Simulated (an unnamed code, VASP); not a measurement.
## Y in VASP and in the unnamed code

```
Y
1.0
     0.00000    3.98811    3.98811
     3.98811    0.00000    3.98811
     3.98811    3.98811    0.00000
Y
2
Direct
  0.12500 0.12500 0.12500
  0.87500 0.87500 0.87500
```

Alike in both runs: task single point; functional BLYP; k mesh 8 × 8 × 8; occupations fermi-dirac, width 0.1 eV; no spin polarisation.

|  | VASP | unnamed code |
| --- | --- | --- |
| version | VASP 6.6.1 | unnamed code |
| potentials or method | VASP PAW PBE potentials, release 64 (Y_sv) | plane waves (420 eV) with PAW, scalar-relativistic |
| plane-wave cutoff (eV) | 520 | 420 |
| valence electrons in the cell | 22 | 22 |

VASP gave:

- pressure (GPa): -0.6

Task: Estimate the unnamed code's values.

Result: Pressure (GPa): -0.5.

VASP's potentials were made for PBE, not for BLYP.

How long it took:

- unnamed code: 1.6 s of wall time on 2 threads of an Arm Neoverse V2.

Each time is that of a single run on a host shared with other jobs, which can slow it. A run may also have computed things that aren't shown. The unnamed code was a development build.
